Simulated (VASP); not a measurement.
# ErB4O (P4/mmm) in VASP: single point with PBE

Aim: the single point of ErB4O with PBE.

All numbers are computed with VASP 6.6.1; they aren't measurements. Logs are shortened: lines on timing, memory, paths and dates and some standing lists are left out, and cuts for length are marked.

## 1. The cell of the first run

It takes space group P4/mmm (No. 123, tetragonal). Conventional cell: a = 4.549 Å, b = 4.549 Å, c = 3.406 Å, α = 90.00°, β = 90.00°, γ = 90.00°. Er (site symmetry 4/mmm) has 16 B at 2.94 Å and 2 Er at 3.41 Å and 8 O at 3.64 Å within 3.9 Å. B (site symmetry m2m) has 1 B at 1.49 Å and 1 O at 1.53 Å within 2.0 Å. O (site symmetry 4/mmm) has 4 B at 1.53 Å within 2.0 Å.

The cell was generated, and may not be a known phase.

## 2. Single point, PBE

INCAR reads:

```
SYSTEM = ErB4O
ALGO     = Normal         ! electronic algorithm
EDIFF    = 1E-6           ! SCF threshold, eV
ENCUT    = 600            ! plane-wave cutoff, eV
GGA      = PE             ! functional
GGA_COMPAT= .False.      
ISIF     = 2              ! what is computed and relaxed
ISMEAR   = 0              ! smearing method
LASPH    = .True.         ! aspherical terms in the spheres
LCHARG   = .False.        ! write CHGCAR
LMAXMIX  = 6              ! l up to which the mixer works
LREAL    = .False.        ! projectors in reciprocal space
LWAVE    = .False.        ! write WAVECAR
NBANDS   = 29             ! bands
NELM     = 200            ! most SCF steps
PREC     = Accurate       ! precision mode
SIGMA    = 0.2            ! smearing width, eV
```

KPOINTS reads:

```
k-points
0
Gamma
  4 4 5
  0 0 0
```

POSCAR reads:

```
ErB4O
1.0
    4.5494668347      0.0000000000      0.0000000000
    0.0000000000      4.5494668347      0.0000000000
    0.0000000000      0.0000000000      3.4062638832
Er B O
1 4 1
Direct
    0.0000000000      0.0000000000      0.5000000000
    0.8363434142      0.5000000000      0.0000000000
    0.1636565858      0.5000000000      0.0000000000
    0.5000000000      0.8363434142      0.0000000000
    0.5000000000      0.1636565858      0.0000000000
    0.5000000000      0.5000000000      0.0000000000
```

Potentials or basis: VASP PAW PBE potentials, release 64 (Er, B, O).

Run with:

```sh
> cat potpaw_PBE.64/Er/POTCAR potpaw_PBE.64/B/POTCAR potpaw_PBE.64/O/POTCAR > POTCAR
> mpirun -np 1 vasp_std > vasp.out
```

OUTCAR:

```text
SYSTEM = ErB4O
   EDIFF = 1E-6
   ENCUT = 600
   GGA = PE
   ISIF = 2
   ISMEAR = 0
   LASPH = .True.
   LREAL = .False.
   NELM = 200
   PREC = Accurate

 ion  position               nearest neighbor table
   1  0.000  0.000  0.500-   2 2.94   3 2.94   4 2.94   5 2.94   2 2.94   3 2.94   4 2.94   5 2.94
                             2 2.94   3 2.94   2 2.94   3 2.94   4 2.94   5 2.94   4 2.94   5 2.94
   2  0.836  0.500  0.000-   3 1.49   6 1.53   5 2.16   4 2.16   1 2.94   1 2.94   1 2.94   1 2.94

   3  0.164  0.500  0.000-   2 1.49   6 1.53   5 2.16   4 2.16   1 2.94   1 2.94   1 2.94   1 2.94

   4  0.500  0.836  0.000-   5 1.49   6 1.53   2 2.16   3 2.16   1 2.94   1 2.94   1 2.94   1 2.94

   5  0.500  0.164  0.000-   4 1.49   6 1.53   2 2.16   3 2.16   1 2.94   1 2.94   1 2.94   1 2.94

   6  0.500  0.500  0.000-   2 1.53   3 1.53   4 1.53   5 1.53

  LATTYP: Found a simple tetragonal cell.
 ALAT       =     4.5494668347
 C/A-ratio  =     0.7487171589

  Lattice vectors:

 A1 = (   4.5494668347,   0.0000000000,   0.0000000000)
 A2 = (   0.0000000000,   4.5494668347,   0.0000000000)
 A3 = (   0.0000000000,   0.0000000000,   3.4062638832)

Analysis of symmetry for initial positions (statically):
=====================================================================
 Subroutine PRICEL returns:
 Original cell was already a primitive cell.

 Routine SETGRP: Setting up the symmetry group for a
 simple tetragonal supercell.

 Subroutine GETGRP returns: Found 16 space group operations
 (whereof 16 operations were pure point group operations)
 out of a pool of 16 trial point group operations.

The static configuration has the point symmetry D_4h.

Analysis of symmetry for dynamics (positions and initial velocities):
=====================================================================
 Subroutine PRICEL returns:
 Original cell was already a primitive cell.

 Routine SETGRP: Setting up the symmetry group for a
 simple tetragonal supercell.

 Subroutine GETGRP returns: Found 16 space group operations
 (whereof 16 operations were pure point group operations)
 out of a pool of 16 trial point group operations.

The dynamic configuration has the point symmetry D_4h.

 Subroutine INISYM returns: Found 16 space group operations
 (whereof 16 operations are pure point group operations),
 and found     1 'primitive' translations

----------------------------------------------------------------------------------------

                                     Primitive cell

  volume of cell :      70.5017

  direct lattice vectors                    reciprocal lattice vectors
     4.549466835  0.000000000  0.000000000     0.219805976  0.000000000  0.000000000
     0.000000000  4.549466835  0.000000000     0.000000000  0.219805976  0.000000000
     0.000000000  0.000000000  3.406263883     0.000000000  0.000000000  0.293576785

  length of vectors
     4.549466835  4.549466835  3.406263883     0.219805976  0.219805976  0.293576785

  position of ions in fractional coordinates (direct lattice)
     0.000000000  0.000000000  0.500000000
     0.836343414  0.500000000  0.000000000
     0.163656586  0.500000000  0.000000000
     0.500000000  0.836343414  0.000000000
     0.500000000  0.163656586  0.000000000
     0.500000000  0.500000000  0.000000000

  ion indices of the primitive-cell ions
   primitive index   ion index
                 1           1
                 2           2
                 3           3
                 4           4
                 5           5
                 6           6

----------------------------------------------------------------------------------------

 KPOINTS: k-points

Automatic generation of k-mesh.
 Grid dimensions read from file:
 generate k-points for:    4    4    5

 Generating k-lattice:

  Cartesian coordinates                     Fractional coordinates (reciprocal lattice)
     0.054951494  0.000000000  0.000000000     0.250000000  0.000000000  0.000000000
     0.000000000  0.054951494  0.000000000     0.000000000  0.250000000  0.000000000
     0.000000000  0.000000000  0.058715357     0.000000000  0.000000000  0.200000000

  Length of vectors
     0.054951494  0.054951494  0.058715357

  Shift w.r.t. Gamma in fractional coordinates (k-lattice)
     0.000000000  0.000000000  0.000000000

 Subroutine IBZKPT returns following result:
 ===========================================

 Found     18 irreducible k-points:

 Following reciprocal coordinates:
            Coordinates               Weight
  0.000000  0.000000  0.000000      1.000000
  0.250000  0.000000  0.000000      4.000000
  0.500000  0.000000  0.000000      2.000000
  0.250000  0.250000  0.000000      4.000000
  0.500000  0.250000  0.000000      4.000000
  0.500000  0.500000  0.000000      1.000000
[... 10 lines left out ...]
  0.500000  0.250000  0.400000      8.000000
  0.500000  0.500000  0.400000      2.000000
   k-points           NKPTS =     18   k-points in BZ     NKDIM =     18   number of bands    NBANDS=     29
   number of dos      NEDOS =    301   number of ions     NIONS =      6
   total plane-waves  NPLWV =  36288
   dimension x,y,z NGX =    36 NGY =   36 NGZ =   28
   dimension x,y,z NGXF=    72 NGYF=   72 NGZF=   56
   ions per type =               1   4   1
   NGX,Y,Z   is equivalent  to a cutoff of  13.16, 13.16, 13.67 a.u.
   NGXF,Y,Z  is equivalent  to a cutoff of  26.31, 26.31, 27.33 a.u.
 SYSTEM =  ErB4O
   PREC   = accura    normal or accurate (medium, high low for compatibility)
   ISTART =      0    job   : 0-new  1-cont  2-samecut
   ICHARG =      2    charge: 1-file 2-atom 10-const
   ISPIN  =      1    spin polarized calculation?
   LNONCOLLINEAR =      F non collinear calculations
   LSORBIT =      F    spin-orbit coupling
   LASPH  =      T    aspherical Exc in radial PAW
   ENCUT  =  600.0 eV  44.10 Ry    6.64 a.u.   9.09  9.09  6.80*2*pi/ulx,y,z
   NELM   =    200;   NELMIN=  2; NELMDL= -5     # of ELM steps
   EDIFF  = 0.1E-05   stopping-criterion for ELM
   LREAL  =      F    real-space projection
   EDIFFG = 0.1E-04   stopping-criterion for IOM
   NSW    =      0    number of steps for IOM
   IBRION =     -1    ionic relax: 0-MD 1-quasi-New 2-CG
   NFREE  =      0    steps in history (QN), initial steepest desc. (CG)
   ISIF   =      2    stress and relaxation
   ISYM   =      2    0-nonsym 1-usesym 2-fastsym
   POTIM  = 0.5000    time-step for ionic-motion
   TEBEG  =    0.0;   TEEND  =   0.0 temperature during run
   PSTRESS=    0.0 pullay stress
   NELECT =      40.0000    total number of electrons
   NUPDOWN=      -1.0000    fix difference up-down
   EMIN   =  10.00;   EMAX   =-10.00  energy-range for DOS
   EFERMI =   0.00;   METHOD = LEGACY
   ISMEAR =     0;   SIGMA  =   0.20  broadening in eV -4-tet -1-fermi 0-gaus
   EFERMI_NEDOS =   21; number of points for ismear=-14 and -15
   IALGO  =     38    algorithm
   IMIX   =      4    mixing-type and parameters
     AMIX     =   0.40;   BMIX     =  1.00
     AMIX_MAG =   1.60;   BMIX_MAG =  1.00
  volume/ion in A,a.u.               =      11.75        79.29
  Fermi-wavevector in a.u.,A,eV,Ry     =   1.355278  2.561104 24.990889  1.836779
  Thomas-Fermi vector in A             =   2.482379
   LORBIT       =      0    0 simple, 1 ext, 2 COOP (PROOUT), +10 PAW based schemes
   GGA     = PE    functional components
   LHFCALC =     F    Hartree Fock is set to
   AEXX    =    0.0000 exact exchange contribution
   IVDW    =     0    specifies the selected vdW correction
   LEPSILON=     F    determine dielectric tensor
   LRPA    =     F    only Hartree local field effects (RPA)
 non-spin polarized calculation
 Gauss-broadening in eV      SIGMA  =   0.20
  energy-cutoff  :      600.00
  volume of cell :       70.50
 maximum number of plane-waves:      2385
   NGX = 19   NGY = 19   NGZ = 13

 number of electron      39.9999993 magnetization

 Free energy of the ion-electron system (eV)
  ---------------------------------------------------
  ext. energy  EPLUGINS =         0.00000000
  ---------------------------------------------------
  free energy    TOTEN  =       -32.25411716 eV

  energy without entropy =      -31.89452574  energy(sigma->0) =      -32.07432145

 E-fermi :   4.2522     XC(G=0): -10.7930

 val. band max:        4.2371827424   @ k =   0.2500   0.0000   0.2000
 cond. band min:       4.2561088154   @ k =   0.2500   0.2500   0.4000
 fundamental gap:      0.0189260730
 Fermi energy:         4.2522279067

 k-point     1 :       0.0000    0.0000    0.0000
  band No.  band energies     occupation
      1     -43.6493      2.00000
      2     -20.9721      2.00000
      3     -17.9480      2.00000
      4     -17.9480      2.00000
      5     -17.7961      2.00000
      6      -8.7083      2.00000
[... 21 lines left out ...]
     28       9.0488      0.00000
     29       9.0488      0.00000

 k-point     2 :       0.2500    0.0000    0.0000
  band No.  band energies     occupation
      1     -43.6490      2.00000
      2     -20.9732      2.00000
      3     -17.9606      2.00000
      4     -17.9451      2.00000
      5     -17.7941      2.00000
      6      -8.9370      2.00000
[... 21 lines left out ...]
     28       9.3232      0.00000
     29       9.3990      0.00000

 k-point     3 :       0.5000    0.0000    0.0000
  band No.  band energies     occupation
      1     -43.6488      2.00000
      2     -20.9743      2.00000
      3     -17.9731      2.00000
      4     -17.9421      2.00000
      5     -17.7920      2.00000
      6      -9.1253      2.00000
[... 21 lines left out ...]
     28       9.4977      0.00000
     29      10.7200      0.00000

 k-point     4 :       0.2500    0.2500    0.0000
  band No.  band energies     occupation
      1     -43.6488      2.00000
      2     -20.9694      2.00000
      3     -17.9716      2.00000
      4     -17.9578      2.00000
      5     -17.7921      2.00000
      6      -8.9213      2.00000
[... 405 lines left out ...]
     28      10.2617      0.00000
     29      10.6059      0.00000

 k-point    17 :       0.5000    0.2500    0.4000
  band No.  band energies     occupation
      1     -43.6257      2.00000
      2     -20.8937      2.00000
      3     -18.2648      2.00000
      4     -17.9132      2.00000
      5     -17.8929      2.00000
      6      -8.8195      2.00000
[... 21 lines left out ...]
     28       9.4618      0.00000
     29      10.2522      0.00000

 k-point    18 :       0.5000    0.5000    0.4000
  band No.  band energies     occupation
      1     -43.6254      2.00000
      2     -20.8898      2.00000
      3     -18.2591      2.00000
      4     -17.9122      2.00000
      5     -17.9122      2.00000
      6      -8.8135      2.00000
[... 21 lines left out ...]
     28       9.8054      0.00000
     29      10.6475      0.00000

------------------------ aborting loop because EDIFF is reached ----------------------------------------

  FORCE on cell =-STRESS in cart. coord.  units (eV):
  Direction    XX          YY          ZZ          XY          YZ          ZX
  --------------------------------------------------------------------------------------
  -------------------------------------------------------------------------------------
  Total        0.4788372      0.4788372      0.2315909      0.0000000      0.0000000      0.0000000
  in kB       10.8817615     10.8817615      5.2629936      0.0000000      0.0000000      0.0000000
  external PRESSURE =       9.0088389 kB  Pullay stress =       0.0000000 kB

 VOLUME and BASIS-vectors are now :
 -----------------------------------------------------------------------------
  energy-cutoff  :      600.00
  volume of cell :       70.50
      direct lattice vectors                 reciprocal lattice vectors
     4.549466835  0.000000000  0.000000000     0.219805976  0.000000000  0.000000000
     0.000000000  4.549466835  0.000000000     0.000000000  0.219805976  0.000000000
     0.000000000  0.000000000  3.406263883     0.000000000  0.000000000  0.293576785

 POSITION                                       TOTAL-FORCE (eV/Angst)
 -----------------------------------------------------------------------------------
      0.00000      0.00000      1.70313         0.000000      0.000000      0.000000
      3.80492      2.27473      0.00000        -0.125320     -0.000000      0.000000
      0.74455      2.27473      0.00000         0.125320      0.000000      0.000000
      2.27473      3.80492      0.00000        -0.000000     -0.125320      0.000000
      2.27473      0.74455      0.00000         0.000000      0.125320     -0.000000
      2.27473      2.27473      0.00000         0.000000      0.000000      0.000000
 -----------------------------------------------------------------------------------
    total drift:                                0.000000      0.000000      0.000000

  FREE ENERGIE OF THE ION-ELECTRON SYSTEM (eV)
  ---------------------------------------------------
  free  energy   TOTEN  =       -32.2541171595 eV

  energy  without entropy=      -31.8945257351  energy(sigma->0) =      -32.07432145
```

Run time: 2.5 min. Hardware: 1 thread of Intel Xeon (Emerald Rapids), shared host; peak memory 0.22 GiB.

Results:

* Free energy: -32.2541 eV
* Pressure: 0.9 GPa
* Largest force: 0.125 eV/Å
* Band gap on the k mesh: zero (bands 20 and 21 overlap by 0.32 eV)

Forces in eV/Å, atoms in the order of the input:
```
Er   0.000  0.000  0.000
B   -0.125  0.000  0.000
B    0.125  0.000  0.000
B    0.000 -0.125  0.000
B    0.000  0.125  0.000
O    0.000  0.000  0.000
```

Stress tensor (GPa, compression positive):
```
1.09 0.00 0.00
0.00 1.09 0.00
0.00 0.00 0.53
```

Caveat: the k points lie up to 0.37 Å⁻¹ apart; spin-orbit coupling is left out, which moves the levels of the heavy elements; the run has no spin polarisation; semilocal functionals describe open f shells poorly, which spoils levels, moments and volumes. With open d or f shells a metallic result of PBE can be an artefact of self-interaction; +U or a hybrid may open a gap.
